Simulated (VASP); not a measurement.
CoW3, 4 atoms in the cell. The structure is cubic, space group Fm-3m (No. 225). The conventional cell has a = 6.144 Å, b = 6.144 Å, c = 6.144 Å, α = 90.00°, β = 90.00°, γ = 90.00°. Within 3.5 Å of W (site symmetry -43m) lie 10 W at 2.66 to 3.07 Å and 4 Co at 2.66 Å. W (site symmetry m-3m) has 8 W at 2.66 Å and 6 Co at 3.07 Å within 3.5 Å. Within 3.5 Å of Co (site symmetry m-3m) lie 14 W at 2.66 to 3.07 Å. 

```yaml
Program: VASP 6.6.1
Task: single point
Functional: PBEsol
Potentials_or_basis: VASP PAW PBE potentials, release 64 (W_sv, Co)
Cutoff: 520 eV
k_mesh: 12 × 12 × 12
Occupations: gaussian, width 0.1 eV
Spin: collinear spin
Starting_moments: "[0.39, 0.39, 0.08, 1.73] μB"
Fixed_moment: 2.62 μB
Dipole_correction: no
Further_INCAR_settings: ALGO = Normal; EDIFF = 1e-07; NBANDS = 38
```

Potentials or basis: VASP PAW PBE potentials, release 64 (W_sv, Co).

Launch:

```bash
$ cat potpaw_PBE.64/W_sv/POTCAR potpaw_PBE.64/Co/POTCAR > POTCAR
$ mpirun -np 1 vasp_std > vasp.out
```

Hardware: 1 thread of Intel(R) Xeon(R) Processor (Emerald Rapids), with other jobs on the host.

Task: How long does it take, and how much memory?

Result: It took 4.4 min on 1 thread of Intel(R) Xeon(R) Processor (Emerald Rapids), with other jobs on the host, peak memory 0.36 GiB. Counts: scf iterations 18, k points 72.
